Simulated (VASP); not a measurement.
Crystal: FeO (Wuestite).

```xyz
2
Lattice="0.0000 2.0176 2.0176 2.0176 0.0000 2.0176 2.0176 2.0176 0.0000" Properties=species:S:1:pos:R:3 pbc="T T T"
Fe    0.0000    0.0000    0.0000
O     2.0176    2.0176    2.0176
```

This cell differs from its parent crystal: volume scaled by 0.960.

Base run:

| Property | Result |
| --- | --- |
| Program | VASP 6.6.1 |
| Functional | PBE |
| Potentials or basis | VASP PAW PBE potentials, release 64 (Fe, O) |
| Cutoff | 520 eV |
| k mesh | 14 × 14 × 14 |
| Occupations | gaussian, width 0.05 eV |
| Spin | no spin polarisation |

Its results: band gap on the k mesh zero (band 7 reaches 7.99 eV, above the bottom of band 8 at 6.82 eV); pressure 12.4 GPa.

Q: The run is repeated on the same cell with these changes: potentials or basis from VASP PAW PBE potentials, release 64 (Fe, O) to VASP PAW PBE potentials, release 64 (Fe_sv, O); cutoff from 520 eV to 600 eV; further incar settings from ALGO = Normal; EDIFF = 1e-07; NBANDS = 14 to ALGO = Normal; EDIFF = 1e-06; NBANDS = 18; valence electrons from 14 to 22. What comes out?

A: Band gap on the k mesh zero (band 11 reaches 12.35 eV, above the bottom of band 12 at 11.17 eV); pressure 7.9 GPa.

Caveats: the run has no spin polarisation; semilocal functionals often make such compounds metallic where correlation or magnetic order opens a gap, which also shifts bond lengths.

Cost: of two timed runs behind this (PBE single point; inputs of 2 atoms), the shorter needed 12 s of wall time and the longer 24 s, on one MPI rank of AMD EPYC 7R43 (Zen 3) or Intel Xeon 6975P-C (Granite Rapids). Launch command: `mpirun -np 1 vasp_std > vasp.out`. The hosts were shared with other jobs, which can slow a run.
